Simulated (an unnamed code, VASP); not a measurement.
ZnSb2C in VASP and in the unnamed code

The input POSCAR:

```
ZnSb2C
1.0
    3.8477874850      0.0000000000      0.0000000000
    0.0000000000      3.8477874850      0.0000000000
    0.0000000000      0.0000000000     11.4510717845
Zn Sb C
2 4 2
Direct
    0.5000000000      0.0000000000      0.8557296162
    0.0000000000      0.5000000000      0.1442703838
    0.5000000000      0.5000000000      0.0000000000
    0.0000000000      0.0000000000      0.2952199251
    0.5000000000      0.5000000000      0.5000000000
    0.0000000000      0.0000000000      0.7047800749
    0.5000000000      0.0000000000      0.4011801944
    0.0000000000      0.5000000000      0.5988198056
```

INCAR.step1

```
PREC = Accurate
ENCUT = 520
ISMEAR = -1
SIGMA = 0.02
LREAL = False
LASPH = True
NELM = 60
NBANDS = 36
GGA = PE
ALGO = Normal
EDIFF = 1E-4
LWAVE = True
LCHARG = False
```

Contents of INCAR.step2:

```
PREC = Accurate
ENCUT = 520
EDIFF = 1E-7
ISMEAR = -1
SIGMA = 0.02
LREAL = False
LASPH = True
NELM = 60
ALGO = Normal
ISIF = 2
LWAVE = False
LCHARG = False
METAGGA = R2SCAN
LMIXTAU = True
NBANDS = 36
ISTART = 1
```

Contents of KPOINTS:

```
regular mesh
0
Gamma
  6 6 2
```

Input for the unnamed code:

```yaml
crystal:
  lattice:
    - [3.847787485, 0.0, 0.0]
    - [0.0, 3.847787485, 0.0]
    - [0.0, 0.0, 11.4510717845]
  atoms:
    - { symbol: Zn, position: [0.5, 0.0, 0.8557296162] }
    - { symbol: Sb, position: [0.5, 0.5, 0.0] }
    - { symbol: Zn, position: [0.0, 0.5, 0.1442703838] }
    - { symbol: Sb, position: [0.0, 0.0, 0.2952199251] }
    - { symbol: C, position: [0.5, 0.0, 0.4011801944] }
    - { symbol: Sb, position: [0.5, 0.5, 0.5] }
    - { symbol: C, position: [0.0, 0.5, 0.5988198056] }
    - { symbol: Sb, position: [0.0, 0.0, 0.7047800749] }
kpoints:
  mp_grid: { grid: [6, 6, 2] }
hamiltonian:
  xc: r2scan
scf:
  occupations: { method: fermi_dirac, width: 0.02 }
  n_extra_bands: 6
output:
  forces: true
  stress: true
  eigenvalues: true
```

Alike in both runs: task single point; functional r2SCAN; k mesh 6 × 6 × 2; occupations fermi-dirac, width 0.02 eV; no spin polarisation.

|  | VASP | unnamed code |
| --- | --- | --- |
| version | VASP 6.6.1 | unnamed code |
| potentials or method | VASP PAW PBE potentials, release 64 (Zn, Sb, C) | plane waves, PAW |
| plane-wave cutoff (eV) | 520 | 500 |
| valence electrons in the cell | 52 | 92 |

|  | VASP | unnamed code | unnamed code less VASP |
| --- | --- | --- | --- |
| pressure (GPa) | 2.6 | 2.4 | -0.23 |
| rms of the force components (eV/Å) | 0.034 | 0.028 | -0.0059 |

VASP's potentials were made for PBE, not for r2SCAN. VASP's potentials hold 52 valence electrons a cell and the unnamed code's 92, so a difference there can come from the potentials and not from the codes.

Neither program's run includes spin-orbit coupling.

How long it took:

- unnamed code: 22 s of wall time on 2 threads of an Arm Neoverse V1, started by `dft run input.yaml --threads 2 --pin off --max-ram 3686MiB --backend cpu --events-out ev --progress --plain --runs-dir out`.

Each time is that of a single run on a shared host, so it is rough. A time includes anything else that the run computed. The unnamed code was a development build. These times show the scale of the cost.
